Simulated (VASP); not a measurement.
Write the native input for VASP 6.6.1 that does the following.

| Quantity | Value |
| --- | --- |
| Task | single point |
| Functional | PBE |
| Potentials or basis | VASP PAW PBE potentials, release 64 (Mg, Zr_sv, H) |
| Cutoff | 600 eV |
| k mesh | 3 × 3 × 3 |
| Occupations | gaussian, width 0.15 eV |
| Spin | no spin polarisation |
| Dipole correction | no |
| Further INCAR settings | ALGO = Normal; EDIFF = 1e-06; NBANDS = 18 |

The structure of MgZrH4 lies in POSCAR:

```
MgZrH4
1.0
    3.3534264487      0.0000000023      0.0000000000
   -1.6767132263      2.9041524932      0.0000000000
    0.0000000000      0.0000000000      5.9650371004
Mg Zr H
1 1 4
Direct
    0.6666666667      0.3333333333      0.2626487346
    0.3333333333      0.6666666667      0.7467745416
    0.6666666667      0.3333333333      0.5926950102
    0.0000000000      0.0000000000      0.7775216248
    0.3333333333      0.6666666667      0.3977738697
    0.6666666667      0.3333333333     -0.0808797208
```

The cell was generated, and may not be a known phase.

One way to write it, as run:

INCAR

```
PREC     = Accurate       # precision mode
ENCUT    = 600            # plane-wave cutoff, eV
EDIFF    = 1E-6           # SCF threshold, eV
ISMEAR   = 0              # smearing method
SIGMA    = 0.15           # smearing width, eV
LREAL    = F              # projectors in reciprocal space
LASPH    = T              # aspherical terms in the spheres
NELM     = 120            # most SCF steps
ALGO     = Normal         # electronic algorithm
ISIF     = 2              # what is computed and relaxed
LWAVE    = F              # write WAVECAR
LCHARG   = F              # write CHGCAR
GGA      = PE             # functional
NBANDS   = 18             # bands
GGA_COMPAT= F
```

KPOINTS

```
regular mesh
0
Gamma
  3 3 3
```

Potentials or basis: VASP PAW PBE potentials, release 64 (Mg, Zr_sv, H).

Run with:

```sh
$ cat potpaw_PBE.64/Mg/POTCAR potpaw_PBE.64/Zr_sv/POTCAR potpaw_PBE.64/H/POTCAR > POTCAR
$ mpirun -np 1 vasp_std > vasp.out
```

It gave:

```yaml
Pressure: 0.0 GPa
Largest_force: 0.050 eV/Å
Band_gap_on_the_k_mesh: zero (bands 9 and 10 overlap by 0.15 eV)
```

Caveat: the k points lie up to 0.72 Å⁻¹ apart.

Wall time 10 s on 1 thread of AMD EPYC 7R13 Processor (Zen 3), on a shared host, peak memory 0.15 GiB.
